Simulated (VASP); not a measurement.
Set up this calculation in VASP 6.6.1, as the native input.

- Task: single point
- Functional: PBE
- Potentials or basis: VASP PAW PBE potentials, release 64 (Ta_pv, C)
- Cutoff: 600 eV
- k mesh: 6 × 6 × 6
- Occupations: fermi-dirac, width 0.04 eV
- Spin: no spin polarisation
- Dipole correction: no
- Further INCAR settings: ALGO = Normal; EDIFF = 1e-06; NBANDS = 14

The structure of TaC lies in POSCAR:

```
TaC
1.0
    0.0000000000      2.2230000000      2.2230000000
    2.2230000000      0.0000000000      2.2230000000
    2.2230000000      2.2230000000      0.0000000000
Ta C
1 1
Direct
    0.0000000000      0.0000000000      0.0000000000
    0.5000000000      0.5000000000      0.5000000000
```

The input as run:

INCAR

```
SYSTEM = TaC
  ALGO = Normal
  EDIFF = 1E-6
  ENCUT = 600
  GGA = PE
  GGA_COMPAT = .False.
  ISIF = 2
  ISMEAR = -1
  LASPH = .True.
  LCHARG = .False.
  LREAL = .False.
  LWAVE = .False.
  NBANDS = 14
  NELM = 120
  PREC = Accurate
  SIGMA = 0.04
```

KPOINTS

```
k-points
0
Gamma
  6 6 6
  0 0 0
```

Potentials or basis: VASP PAW PBE potentials, release 64 (Ta_pv, C).

Command:

```console
$ cat potpaw_PBE.64/Ta_pv/POTCAR potpaw_PBE.64/C/POTCAR > POTCAR
$ mpirun -np 1 vasp_std > vasp.out
```

It gave:

```json
{
  "Pressure": "7.2 GPa"
}
```

Caveat: the k points lie up to 0.41 Å⁻¹ apart.

It took 9 s on 1 thread of Intel Xeon 6975P-C, with other jobs on the host, peak memory 0.16 GiB.
